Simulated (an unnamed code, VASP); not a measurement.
# One calculation of ZrO2, two programs

```
Zr O
1.0
     0.00000    2.58289    2.50655
     2.58289    0.00000    2.50655
     2.58289    2.58289    0.00000
Zr O
1 2
Direct
  0.00000 0.00000 0.00000
  0.25000 0.25000 0.25000
  0.75000 0.75000 0.75000
```

Change from the starting cell: strain +0.015 along x and y, -0.015 along z, atoms carried along.

Alike in both runs: task single point; functional r2SCAN; k mesh 8 × 8 × 8; occupations gaussian, width 0.05 eV; no spin polarisation.

```csv
,VASP,unnamed code
version,VASP 6.6.1,unnamed code
potentials or method,"VASP PAW PBE potentials, release 64 (Zr_sv, O), cutoff 660 eV","scalar-relativistic, plane waves, PAW"
valence electrons in the cell,24,24
```

|  | VASP | unnamed code | unnamed code less VASP |
| --- | --- | --- | --- |
| gap on the k mesh at the Fermi level (eV) | 3.46 | 3.47 | +0.012 |
| least direct gap on the mesh (eV) | 3.97 | 3.98 | +0.012 |
| pressure (GPa) | -3.6 | -3.6 | +0.01 |
| traceless stress, the component that is largest in VASP (GPa) | 9.01 | 9.02 | +0.012 |

VASP's potentials were made for PBE, not for r2SCAN.

Run times:

- unnamed code: 4.7 s of wall time on 2 threads of an Intel Xeon at 2.5 GHz (Skylake/Cascade Lake), started by `dft run input.yaml --threads 2 --pin off --max-ram 5120MiB --backend cpu --events-out ev --progress --plain --runs-dir out`.

Each time is that of a single run on a shared host, so it is rough. A time includes anything else that the run computed. The unnamed code was a development build. These times show the scale of the cost.
